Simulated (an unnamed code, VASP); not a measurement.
## WS2: VASP beside the unnamed code

Contents of POSCAR:

```
WS2
1.0
    3.3088836719      0.0000000000      0.0000000000
   -1.6544418359      2.8655773180      0.0000000000
    0.0000000000      0.0000000000     12.8556368452
W S
2 4
Direct
    0.3333333333      0.6666666667      0.2500000000
    0.6666666667      0.3333333333      0.7500000000
    0.3333333333      0.6666666667      0.6318318086
    0.6666666667      0.3333333333      0.1318318086
    0.3333333333      0.6666666667      0.8681681914
    0.6666666667      0.3333333333      0.3681681914
```

File INCAR.step1:

```
SYSTEM = WS2
PREC = Accurate
ENCUT = 520
ISMEAR = 0
SIGMA = 0.02
LREAL = .False.
LASPH = .True.
NELM = 80
NBANDS = 35
GGA = PE
ALGO = Normal
EDIFF = 1E-4
LWAVE = .True.
LCHARG = .False.
```

File INCAR.step2:

```
SYSTEM = WS2
PREC = Accurate
ENCUT = 520
EDIFF = 1E-7
ISMEAR = 0
SIGMA = 0.02
LREAL = .False.
LASPH = .True.
NELM = 80
ALGO = Normal
ISIF = 2
LWAVE = .False.
LCHARG = .False.
METAGGA = R2SCAN
LMIXTAU = .True.
NBANDS = 35
ISTART = 1
```

Contents of KPOINTS:

```
Automatic mesh
0
Gamma
  12 12 2
  0 0 0
```

Input for the unnamed code:

```yaml
crystal:
  lattice:
    - [3.3088836719, 0.0, 0.0]
    - [-1.6544418359, 2.865577318, 0.0]
    - [0.0, 0.0, 12.8556368452]
  atoms:
    - { symbol: W, position: [0.3333333333, 0.6666666667, 0.25] }
    - { symbol: W, position: [0.6666666667, 0.3333333333, 0.75] }
    - { symbol: S, position: [0.3333333333, 0.6666666667, 0.6318318086] }
    - { symbol: S, position: [0.6666666667, 0.3333333333, 0.1318318086] }
    - { symbol: S, position: [0.3333333333, 0.6666666667, 0.8681681914] }
    - { symbol: S, position: [0.6666666667, 0.3333333333, 0.3681681914] }
basis:
  ecutwfc: 500
kpoints:
  mp_grid: { grid: [12, 12, 2] }
  band_path: { path: [VBM, CBM], npoints: 2 }
hamiltonian:
  xc: r2scan
scf:
  occupations: { method: gaussian, width: 0.02 }
output:
  forces: true
  stress: true
  eigenvalues: true
checkpoint:
  read: start.run
  write: ck
  compress: false
  write_wavefunctions: false
  write_every: 100000
```

Alike in both runs: task single point; functional r2SCAN; k mesh 12 × 12 × 2; occupations gaussian, width 0.02 eV; no spin polarisation.

|  | VASP | unnamed code |
| --- | --- | --- |
| version | VASP 6.6.1 | unnamed code |
| potentials or method | VASP PAW PBE potentials, release 64 (W_sv, S) | scalar-relativistic, plane waves, PAW |
| plane-wave cutoff (eV) | 520 | 500 |
| valence electrons in the cell | 52 | 52 |

The unnamed code gave:

```
gap on the k mesh at the Fermi level (eV)                     : 0.52
least direct gap on the mesh (eV)                             : 1.42
pressure (GPa)                                                : -6.8
traceless stress, the component that is largest in VASP (GPa) : 6.81
rms of the force components (eV/Å)                            : 0.000
```

**Question.** Which values does VASP return?

**Answer.** gap on the k mesh at the Fermi level (eV): 0.54; least direct gap on the mesh (eV): 1.42; pressure (GPa): -6.7; traceless stress, the component that is largest in VASP (GPa): 6.75; rms of the force components (eV/Å): 0.007.

VASP's potentials were made for PBE, not for r2SCAN. Atom by atom the forces differ by 0.007 eV/Å (rms over components).

Spin-orbit coupling is off throughout.

Time and hardware:

- unnamed code: 34 s of wall time on 1 thread of an Arm Neoverse V1, started by `dft run input.yaml --threads 1 --pin off --max-ram 2560MiB --backend cpu --events-out ev --progress --plain --runs-dir out`.

Each time is that of a single run on a shared host, so it is rough. A run may also have computed things that aren't shown. The unnamed code was a development build. These times show the scale of the cost.
